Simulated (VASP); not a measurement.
# HfC (Fm-3m) in VASP: single point with PBEsol

Aim: the single point of HfC with PBEsol.

All numbers are computed with VASP 6.6.1; they aren't measurements. Logs are shortened: lines on timing, memory, paths and dates and some standing lists are left out, and cuts for length are marked.

## Step 1: The cell of the first run

It takes space group Fm-3m (No. 225, cubic). Conventional cell: a = 4.620 Å, b = 4.620 Å, c = 4.620 Å, α = 90.00°, β = 90.00°, γ = 90.00°. Hf (site symmetry m-3m) has 6 C at 2.31 Å within 3.1 Å. C (site symmetry m-3m) has 6 Hf at 2.31 Å within 3.1 Å.

## Step 2: Single point, PBEsol

INCAR

```
PREC = Accurate ; ENCUT = 600
EDIFF = 1E-6 ; ISMEAR = 0
SIGMA = 0.1 ; LREAL = False
LASPH = True ; NELM = 120
ALGO = Normal ; ISIF = 2
LWAVE = False ; LCHARG = True
GGA = PS ; LELF = True
LVHAR = True ; NBANDS = 14
GGA_COMPAT = False
```

KPOINTS

```
regular mesh
0
Gamma
  6 6 6
```

POSCAR

```
HfC
1.0
    0.0000000000      2.3100000000      2.3100000000
    2.3100000000      0.0000000000      2.3100000000
    2.3100000000      2.3100000000      0.0000000000
Hf C
1 1
Direct
    0.0000000000      0.0000000000      0.0000000000
    0.5000000000      0.5000000000      0.5000000000
```

Potentials or basis: VASP PAW PBE potentials, release 64 (Hf_pv, C).

Started as:

```console
cat potpaw_PBE.64/Hf_pv/POTCAR potpaw_PBE.64/C/POTCAR > POTCAR
mpirun -np 1 vasp_std > vasp.out
```

OUTCAR:

```text
PREC = Accurate
   ENCUT = 600
   EDIFF = 1E-6
   ISMEAR = 0
   LREAL = False
   LASPH = True
   NELM = 120
   ISIF = 2
   GGA = PS

 ion  position               nearest neighbor table
   1  0.000  0.000  0.000-   2 2.31   2 2.31   2 2.31   2 2.31   2 2.31   2 2.31
   2  0.500  0.500  0.500-   1 2.31   1 2.31   1 2.31   1 2.31   1 2.31   1 2.31

  LATTYP: Found a face centered cubic cell.
 ALAT       =     4.6200000000

  Lattice vectors:

 A1 = (   0.0000000000,   2.3100000000,   2.3100000000)
 A2 = (   2.3100000000,   0.0000000000,   2.3100000000)
 A3 = (   2.3100000000,   2.3100000000,   0.0000000000)

Analysis of symmetry for initial positions (statically):
=====================================================================
 Subroutine PRICEL returns:
 Original cell was already a primitive cell.

 Routine SETGRP: Setting up the symmetry group for a
 face centered cubic supercell.

 Subroutine GETGRP returns: Found 48 space group operations
 (whereof 48 operations were pure point group operations)
 out of a pool of 48 trial point group operations.

The static configuration has the point symmetry O_h .

Analysis of symmetry for dynamics (positions and initial velocities):
=====================================================================
 Subroutine PRICEL returns:
 Original cell was already a primitive cell.

 Routine SETGRP: Setting up the symmetry group for a
 face centered cubic supercell.

 Subroutine GETGRP returns: Found 48 space group operations
 (whereof 48 operations were pure point group operations)
 out of a pool of 48 trial point group operations.

The dynamic configuration has the point symmetry O_h .

 Subroutine INISYM returns: Found 48 space group operations
 (whereof 48 operations are pure point group operations),
 and found     1 'primitive' translations

----------------------------------------------------------------------------------------

                                     Primitive cell

  volume of cell :      24.6528

  direct lattice vectors                    reciprocal lattice vectors
     0.000000000  2.310000000  2.310000000    -0.216450216  0.216450216  0.216450216
     2.310000000  0.000000000  2.310000000     0.216450216 -0.216450216  0.216450216
     2.310000000  2.310000000  0.000000000     0.216450216  0.216450216 -0.216450216

  length of vectors
     3.266833329  3.266833329  3.266833329     0.374902772  0.374902772  0.374902772

  position of ions in fractional coordinates (direct lattice)
     0.000000000  0.000000000  0.000000000
     0.500000000  0.500000000  0.500000000

  ion indices of the primitive-cell ions
   primitive index   ion index
                 1           1
                 2           2

----------------------------------------------------------------------------------------

 KPOINTS: regular mesh

Automatic generation of k-mesh.
 Grid dimensions read from file:
 generate k-points for:    6    6    6

 Generating k-lattice:

  Cartesian coordinates                     Fractional coordinates (reciprocal lattice)
    -0.036075036  0.036075036  0.036075036     0.166666667  0.000000000  0.000000000
     0.036075036 -0.036075036  0.036075036     0.000000000  0.166666667  0.000000000
     0.036075036  0.036075036 -0.036075036     0.000000000  0.000000000  0.166666667

  Length of vectors
     0.062483795  0.062483795  0.062483795

  Shift w.r.t. Gamma in fractional coordinates (k-lattice)
     0.000000000  0.000000000  0.000000000

 Subroutine IBZKPT returns following result:
 ===========================================

 Found     16 irreducible k-points:

 Following reciprocal coordinates:
            Coordinates               Weight
  0.000000  0.000000  0.000000      1.000000
  0.166667  0.000000  0.000000      8.000000
  0.333333  0.000000  0.000000      8.000000
  0.500000  0.000000  0.000000      4.000000
  0.166667  0.166667  0.000000      6.000000
  0.333333  0.166667  0.000000     24.000000
[... 8 lines left out ...]
 -0.333333  0.333333  0.166667     24.000000
 -0.333333  0.500000  0.166667     12.000000
   k-points           NKPTS =     16   k-points in BZ     NKDIM =     16   number of bands    NBANDS=     14
   number of dos      NEDOS =    301   number of ions     NIONS =      2
   total plane-waves  NPLWV =  21952
   dimension x,y,z NGX =    28 NGY =   28 NGZ =   28
   dimension x,y,z NGXF=    56 NGYF=   56 NGZF=   56
   ions per type =               1   1
   NGX,Y,Z   is equivalent  to a cutoff of  14.25, 14.25, 14.25 a.u.
   NGXF,Y,Z  is equivalent  to a cutoff of  28.50, 28.50, 28.50 a.u.
 SYSTEM =  unknown system
   PREC   = accura    normal or accurate (medium, high low for compatibility)
   ISTART =      0    job   : 0-new  1-cont  2-samecut
   ICHARG =      2    charge: 1-file 2-atom 10-const
   ISPIN  =      1    spin polarized calculation?
   LNONCOLLINEAR =      F non collinear calculations
   LSORBIT =      F    spin-orbit coupling
   LASPH  =      T    aspherical Exc in radial PAW
   ENCUT  =  600.0 eV  44.10 Ry    6.64 a.u.   6.52  6.52  6.52*2*pi/ulx,y,z
   NELM   =    120;   NELMIN=  2; NELMDL= -5     # of ELM steps
   EDIFF  = 0.1E-05   stopping-criterion for ELM
   LREAL  =      F    real-space projection
   EDIFFG = 0.1E-04   stopping-criterion for IOM
   NSW    =      0    number of steps for IOM
   IBRION =     -1    ionic relax: 0-MD 1-quasi-New 2-CG
   NFREE  =      0    steps in history (QN), initial steepest desc. (CG)
   ISIF   =      2    stress and relaxation
   ISYM   =      2    0-nonsym 1-usesym 2-fastsym
   POTIM  = 0.5000    time-step for ionic-motion
   TEBEG  =    0.0;   TEEND  =   0.0 temperature during run
   PSTRESS=    0.0 pullay stress
   NELECT =      14.0000    total number of electrons
   NUPDOWN=      -1.0000    fix difference up-down
   EMIN   =  10.00;   EMAX   =-10.00  energy-range for DOS
   EFERMI =   0.00;   METHOD = LEGACY
   ISMEAR =     0;   SIGMA  =   0.10  broadening in eV -4-tet -1-fermi 0-gaus
   EFERMI_NEDOS =   21; number of points for ismear=-14 and -15
   IALGO  =     38    algorithm
   IMIX   =      4    mixing-type and parameters
     AMIX     =   0.40;   BMIX     =  1.00
     AMIX_MAG =   1.60;   BMIX_MAG =  1.00
  volume/ion in A,a.u.               =      12.33        83.18
  Fermi-wavevector in a.u.,A,eV,Ry     =   1.355696  2.561893 25.006293  1.837911
  Thomas-Fermi vector in A             =   2.482761
   LORBIT       =      0    0 simple, 1 ext, 2 COOP (PROOUT), +10 PAW based schemes
   GGA     = PS    functional components
   LHFCALC =     F    Hartree Fock is set to
   AEXX    =    0.0000 exact exchange contribution
   IVDW    =     0    specifies the selected vdW correction
   LEPSILON=     F    determine dielectric tensor
   LRPA    =     F    only Hartree local field effects (RPA)
 non-spin polarized calculation
 Gauss-broadening in eV      SIGMA  =   0.10
  energy-cutoff  :      600.00
  volume of cell :       24.65
 maximum number of plane-waves:       869
 NGX is ok and might be reduce to    28
   NGX = 13   NGY = 13   NGZ = 13

 number of electron      14.0000000 magnetization

 Free energy of the ion-electron system (eV)
  ---------------------------------------------------
  ext. energy  EPLUGINS =         0.00000000
  ---------------------------------------------------
  free energy    TOTEN  =       -22.18155655 eV

  energy without entropy =      -22.17968907  energy(sigma->0) =      -22.18062281

 E-fermi :   5.8292     XC(G=0): -12.5149

 val. band max:        5.7214793774   @ k =   0.1667   0.1667   0.0000
 cond. band min:       5.9083241251   @ k =   0.5000   0.5000   0.0000
 fundamental gap:      0.1868447477
 Fermi energy:         5.8291766850

 k-point     1 :       0.0000    0.0000    0.0000
  band No.  band energies     occupation
      1     -23.4544      2.00000
      2     -23.4544      2.00000
      3     -23.4544      2.00000
      4      -6.4243      2.00000
      5       7.0062      0.00000
      6       7.0062      0.00000
      7       7.0062      0.00000
      8       7.3034      0.00000
      9       7.3034      0.00000
     10       7.3034      0.00000
     11       9.3786      0.00000
     12       9.3786      0.00000
     13      13.0247      0.00000
     14      16.9554      0.00000

 k-point     2 :       0.1667    0.0000    0.0000
  band No.  band energies     occupation
      1     -23.6490      2.00000
      2     -23.4731      2.00000
      3     -23.4731      2.00000
      4      -5.7251      2.00000
      5       4.3852      2.00000
      6       5.1045      2.00000
      7       5.1045      2.00000
      8       8.1916      0.00000
      9       8.1916      0.00000
     10       8.5004      0.00000
     11      11.8479      0.00000
     12      11.8479      0.00000
     13      14.3216      0.00000
     14      18.7650      0.00000

 k-point     3 :       0.3333    0.0000    0.0000
  band No.  band energies     occupation
      1     -24.0162      2.00000
      2     -23.5102      2.00000
      3     -23.5102      2.00000
      4      -3.9982      2.00000
      5       1.4972      2.00000
      6       3.4747      2.00000
      7       3.4747      2.00000
      8       9.6842      0.00000
      9      10.0050      0.00000
     10      10.0050      0.00000
     11      15.1229      0.00000
     12      15.4145      0.00000
     13      15.4145      0.00000
     14      19.7859      0.00000
[... 188 lines left out ...]
 k-point    15 :      -0.3333    0.3333    0.1667
  band No.  band energies     occupation
      1     -24.0095      2.00000
      2     -23.8141      2.00000
      3     -23.6401      2.00000
      4      -3.4328      2.00000
      5       1.6336      2.00000
      6       3.2179      2.00000
      7       3.6109      2.00000
      8       9.7166      0.00000
      9       9.7523      0.00000
     10      12.4452      0.00000
     11      14.5714      0.00000
     12      14.8870      0.00000
     13      18.3459      0.00000
     14      19.3899      0.00000

 k-point    16 :      -0.3333    0.5000    0.1667
  band No.  band energies     occupation
      1     -24.0036      2.00000
      2     -23.8068      2.00000
      3     -23.7170      2.00000
      4      -3.9223      2.00000
      5       3.2554      2.00000
      6       3.3897      2.00000
      7       3.5496      2.00000
      8       7.9856      0.00000
      9      11.2997      0.00000
     10      12.8405      0.00000
     11      12.8604      0.00000
     12      14.6776      0.00000
     13      17.7773      0.00000
     14      19.3038      0.00000

------------------------ aborting loop because EDIFF is reached ----------------------------------------

  FORCE on cell =-STRESS in cart. coord.  units (eV):
  Direction    XX          YY          ZZ          XY          YZ          ZX
  --------------------------------------------------------------------------------------
  -------------------------------------------------------------------------------------
  Total       -0.3756339     -0.3756339     -0.3756339      0.0000000      0.0000000      0.0000000
  in kB      -24.4123424    -24.4123424    -24.4123424      0.0000000      0.0000000      0.0000000
  external PRESSURE =     -24.4123424 kB  Pullay stress =       0.0000000 kB

 VOLUME and BASIS-vectors are now :
 -----------------------------------------------------------------------------
  energy-cutoff  :      600.00
  volume of cell :       24.65
      direct lattice vectors                 reciprocal lattice vectors
     0.000000000  2.310000000  2.310000000    -0.216450216  0.216450216  0.216450216
     2.310000000  0.000000000  2.310000000     0.216450216 -0.216450216  0.216450216
     2.310000000  2.310000000  0.000000000     0.216450216  0.216450216 -0.216450216

 POSITION                                       TOTAL-FORCE (eV/Angst)
 -----------------------------------------------------------------------------------
      0.00000      0.00000      0.00000         0.000000     -0.000000      0.000000
      2.31000      2.31000      2.31000        -0.000000      0.000000     -0.000000
 -----------------------------------------------------------------------------------
    total drift:                                0.000000      0.000000      0.000000

  FREE ENERGIE OF THE ION-ELECTRON SYSTEM (eV)
  ---------------------------------------------------
  free  energy   TOTEN  =       -22.1815565535 eV

  energy  without entropy=      -22.1796890692  energy(sigma->0) =      -22.18062281
```

Run time: 11 s. Hardware: 1 thread of Intel Xeon 8481C, shared host; peak memory 0.16 GiB.

Results:

```
Free energy            : -22.1816 eV
Pressure               : -2.4 GPa
Band gap on the k mesh : zero (bands 7 and 8 overlap by 1.38 eV)
```

Caveat: the k points lie up to 0.39 Å⁻¹ apart, too coarse for converged energies and pressures of a metal; the PAW data sets were made with another functional, which shifts forces and pressure a little; spin-orbit coupling is left out, which moves the levels of the heavy elements.

The gap in the log of VASP goes by the Fermi energy; the results here count the filled bands.